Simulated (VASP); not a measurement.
# B (P1) in VASP: a series of runs, part 2 of 2

VASP 6.6.1. Earlier steps stand in the parts before.

### 4 Relaxation of cell and atoms, PBE

This run uses another cell than the first one, of 9.26 Å³/atom.

Input file INCAR:

```
ALGO     = Normal         # electronic algorithm
EDIFF    = 1E-6           # SCF threshold, eV
EDIFFG   = -0.04          # ionic threshold
ENCUT    = 600            # plane-wave cutoff, eV
GGA      = PE             # functional
IBRION   = 2              # ionic algorithm
ISIF     = 3              # what is computed and relaxed
ISMEAR   = 0              # smearing method
LASPH    = T              # aspherical terms in the spheres
LCHARG   = F              # write CHGCAR
LREAL    = F              # projectors in reciprocal space
LWAVE    = F              # write WAVECAR
NELM     = 100            # most SCF steps
NSW      = 90             # ionic steps
PREC     = Accurate       # precision mode
SIGMA    = 0.1            # smearing width, eV
```

Input file KPOINTS:

```
k-points
0
Gamma
  10 6 1
```

Input file POSCAR:

```
B
1.0
    1.6337298289      0.0000000000      0.0000000000
   -0.0007785624      2.8591608714      0.0000000000
   -0.4389510147     -0.2902560962     23.8001274036
B
12
Direct
    0.5857623634      0.7843495887      0.9413717564
    0.0779977994      0.2793450809      0.9051015548
    0.4128893695      0.6390447379      0.2800541214
    0.9038390267      0.1365535005      0.2446428199
    0.5232382467      0.7120739647      0.5624390740
    0.0307933897      0.2146422194      0.5987963826
    0.8789232635      0.6143893686      0.3818208120
    0.3864098707      0.1163457051      0.4177076244
    0.0421803738      0.0700242091      0.7644598799
    0.5340139085      0.5655981053      0.7291780954
    0.0670652839      0.6857673382      0.1048526228
    0.5568871042      0.1818661818      0.0695752562
```

Potentials or basis: VASP PAW PBE potentials, release 64 (B).

Command:

```sh
cat potpaw_PBE.64/B/POTCAR > POTCAR
mpirun -np 1 vasp_std > vasp.out
```

OUTCAR:

```text
EDIFF = 1E-6
   EDIFFG = -0.04
   ENCUT = 600
   GGA = PE
   IBRION = 2
   ISIF = 3
   ISMEAR = 0
   LASPH = T
   LREAL = F
   NELM = 100
   NSW = 90
   PREC = Accurate

 ion  position               nearest neighbor table
   1  0.586  0.784  0.941-   2 1.85   2 1.86   2 1.86   2 1.86
   2  0.078  0.279  0.905-   1 1.85   1 1.86   1 1.86   1 1.86
   3  0.413  0.639  0.280-   4 1.85   4 1.85   4 1.85   4 1.85
   4  0.904  0.137  0.245-   3 1.85   3 1.85   3 1.85   3 1.85
   5  0.523  0.712  0.562-   6 1.86   6 1.86   6 1.86   6 1.86
   6  0.031  0.215  0.599-   5 1.86   5 1.86   5 1.86   5 1.86
   7  0.879  0.614  0.382-   8 1.85   8 1.85   8 1.86   8 1.86
   8  0.386  0.116  0.418-   7 1.85   7 1.85   7 1.86   7 1.86
   9  0.042  0.070  0.764-  10 1.85  10 1.85  10 1.85  10 1.85
  10  0.534  0.566  0.729-   9 1.85   9 1.85   9 1.85   9 1.85
  11  0.067  0.686  0.105-  12 1.85  12 1.85  12 1.85  12 1.85
  12  0.557  0.182  0.070-  11 1.85  11 1.85  11 1.85  11 1.85

  LATTYP: Found a triclinic cell.
 ALAT       =    23.8318654210
 B/A-ratio  =     0.0685523269
 C/A-ratio  =     0.1199721854
 COS(alpha) =     0.0002723045
 COS(beta)  =     0.0121929788
 COS(gamma) =     0.0501336674

  Lattice vectors:

 A1 = (  -1.1947788142,   0.2902560962, -23.8001274036)
 A2 = (  -1.6337298289,   0.0000000000,   0.0000000000)
[... 331 lines left out ...]

  energy  without entropy=      -74.7646773388  energy(sigma->0) =      -74.76892666

[... ionic steps 4 to 28 ...]

--------------------------------------- Ionic step       29  -------------------------------------------

 number of electron      36.0000000 magnetization

------------------------ aborting loop because EDIFF is reached ----------------------------------------
[... 87 lines left out ...]
--------------------------------------- Ionic step       31  -------------------------------------------

 number of electron      36.0000000 magnetization

 Free energy of the ion-electron system (eV)
  ---------------------------------------------------
  ext. energy  EPLUGINS =         0.00000000
  ---------------------------------------------------
  free energy    TOTEN  =       -74.88595407 eV

  energy without entropy =      -74.88290244  energy(sigma->0) =      -74.88442826

 E-fermi :   4.5389     XC(G=0): -10.3210

 val. band max:        4.3336526946   @ k =   0.3000   0.5000   0.0000
 cond. band min:       4.5832964056   @ k =   0.3000   0.5000   0.0000
 fundamental gap:      0.2496437110
 Fermi energy:         4.5388503650

 k-point     1 :       0.0000    0.0000    0.0000
  band No.  band energies     occupation
      1     -11.6705      2.00000
      2     -11.6144      2.00000
      3     -11.5968      2.00000
      4     -11.4417      2.00000
      5     -11.4304      2.00000
      6     -11.3656      2.00000
[... 661 lines left out ...]
     24       7.7270      0.00000
     25      11.5701      0.00000

 [... further k-points ...]

------------------------ aborting loop because EDIFF is reached ----------------------------------------

  FORCE on cell =-STRESS in cart. coord.  units (eV):
  Direction    XX          YY          ZZ          XY          YZ          ZX
  --------------------------------------------------------------------------------------
  -------------------------------------------------------------------------------------
  Total        0.0575373      0.0588847      0.1218982     -0.0097839      0.0148821     -0.0235382
  in kB        0.8496133      0.8695090      1.7999858     -0.1444715      0.2197539     -0.3475720
  external PRESSURE =       1.1730360 kB  Pullay stress =       0.0000000 kB
[... 27 lines left out ...]
  FREE ENERGIE OF THE ION-ELECTRON SYSTEM (eV)
  ---------------------------------------------------
  free  energy   TOTEN  =       -74.8859540730 eV

  energy  without entropy=      -74.8829024440  energy(sigma->0) =      -74.88442826

 reached required accuracy - stopping structural energy minimisation
```

OSZICAR:

```text
N       E                     dE             d eps       ncg     rms          rms(c)
DAV:   1     0.123735860515E+03    0.12374E+03   -0.18011E+04  1600   0.142E+03
[... 303 lines left out ...]
       N       E                     dE             d eps       ncg     rms          rms(c)
DAV:   1    -0.748860017125E+02   -0.35192E-03   -0.14741E-02  1612   0.747E-01    0.329E-02
DAV:   2    -0.748859748696E+02    0.26843E-04   -0.33483E-04  2048   0.108E-01    0.192E-02
DAV:   3    -0.748859701026E+02    0.47670E-05   -0.18803E-04  2091   0.826E-02    0.119E-02
DAV:   4    -0.748859538780E+02    0.16225E-04   -0.14689E-04  1982   0.724E-02    0.401E-03
DAV:   5    -0.748859540840E+02   -0.20608E-06   -0.16036E-05  1837   0.219E-02    0.236E-03
DAV:   6    -0.748859540730E+02    0.11061E-07   -0.32330E-06  1179   0.110E-02
  31 F= -.74885954E+02 E0= -.74884428E+02  d E =-.304451E-03
```

Wall time 56 min (1 thread of Intel Xeon 8259CL, shared host); peak memory 0.25 GiB.

What came out:

- Free energy: -74.8860 eV
- Relaxed volume: 9.04 Å³/atom
- Relaxed cell: a = 1.625 Å, b = 2.877 Å, c = 23.309 Å, α = 95.44°, β = 89.77°, γ = 90.00°
- Space group after relaxing (to 0.1 Å): P1 (No. 1)
- Energy gained by relaxing: 11.0 meV/atom
- Ionic steps: 31
- Pressure after relaxing: 0.1 GPa
- Largest force after relaxing: 0.038 eV/Å
- Band gap on the k mesh: zero (bands 18 and 19 overlap by 9.73 eV)

Forces on the atoms (eV/Å):
```
B    0.007  0.009 -0.022
B   -0.006  0.018  0.013
B   -0.001  0.002 -0.009
B    0.000  0.011  0.014
B   -0.006  0.016  0.029
B    0.008  0.008 -0.009
B   -0.005  0.006  0.018
B    0.002 -0.008  0.004
B    0.003 -0.013 -0.023
B   -0.004 -0.010  0.008
B   -0.001 -0.027 -0.027
B    0.003 -0.012  0.004
```

Step by step:
```
step  energy change (eV)  largest force (eV/Å)  pressure (GPa)  volume (Å³)
   1              0.0000                0.2558           -0.84       111.17
   2              0.0013                0.1745            2.84       110.38
   3             -0.0197                0.2059            0.93       110.79
   4             -0.0282                0.1218           -0.31       111.41
   5             -0.0283                0.1174           -0.47       111.49
   6             -0.0330                0.1286           -0.22       111.31
   7             -0.0391                0.2097            0.56       110.78
   8             -0.0418                0.2091            0.48       110.79
   9             -0.0494                0.2141            0.26       110.81
  10             -0.0637                0.2380           -0.16       110.85
  11             -0.0898                0.2619           -0.97       110.91
  12             -0.0995                0.2421           -2.57       110.96
  13             -0.1037                0.1933           -2.03       110.96
  14             -0.1072                0.1922           -1.88       110.88
  15             -0.1155                0.1891           -1.43       110.65
  16             -0.1217                0.1841           -0.49       110.18
  17             -0.1232                0.1645           -0.43       110.14
  18             -0.1263                0.1071           -0.22       110.00
  19             -0.1277                0.0714            0.20       109.73
  20             -0.1280                0.0511            0.07       109.81
  21             -0.1283                0.0459           -0.03       109.82
  22             -0.1288                0.0406           -0.33       109.84
  23             -0.1291                0.0462           -0.25       109.78
  24             -0.1295                0.0637           -0.01       109.57
  25             -0.1299                0.0588           -0.01       109.49
  26             -0.1309                0.0444           -0.02       109.23
  27             -0.1313                0.0648           -0.02       108.72
  28             -0.1314                0.0561           -0.02       108.86
  29             -0.1317                0.0524            0.06       108.76
  30             -0.1322                0.0422            0.26       108.47
  31             -0.1325                0.0381            0.12       108.50
```

Final structure:
```
B
1.0
     1.62524    0.00048    0.01817
     0.00063    2.87461   -0.11600
    -0.16596   -1.27062   23.27370
B
12
Cartesian
  0.7893 1.1572 21.8471
  -0.0137 -0.3239 21.0572
  0.5875 1.5144 6.2376
  1.4091 0.0439 5.4646
  0.7668 1.3455 13.0901
  -0.0562 -0.0492 13.9817
  1.3988 1.2603 9.0759
  0.5762 -0.1457 9.9671
  -0.0674 -0.7844 17.7410
  0.7553 0.6123 16.8540
  0.0833 1.8015 2.3047
  0.9046 0.3198 1.5321
```

Caveat: the k points lie up to 0.39 Å⁻¹ apart in the final cell, too coarse for converged energies and pressures of a metal.

### 5 Summary

| task | cell | cutoff (eV) | gap on the mesh (eV) | pressure (GPa) | largest force (eV/Å) |
| --- | --- | --- | --- | --- | --- |
| single point | a = 1.626, b = 2.880, c = 23.290 Å, angles 89.9, 90.2, 90.0°, 12 atoms, atomic positions A | 520 | none | -0.1 | 0.03 |
| single point | a = 1.634, b = 2.859, c = 23.806 Å, angles 90.7, 91.1, 90.0°, 12 atoms, atomic positions B | 520 | none | -0.8 | 0.26 |
| relaxation of cell and atoms | relaxed from a = 1.634, b = 2.859, c = 23.806 Å, angles 90.7, 91.1, 90.0°, 12 atoms, atomic positions B | 600 | none | 0.1 | 0.04 |

Alike in all rows: level PBE; potentials or basis VASP PAW PBE potentials, release 64 (B); no spin polarisation; k mesh 10 × 6 × 1; smearing gaussian 0.1 eV.

Caveats: all runs use coarse meshes.

Absolute energies hang on the potentials; compare differences alone.

The gap in the log of VASP goes by the Fermi energy; the results here count the filled bands.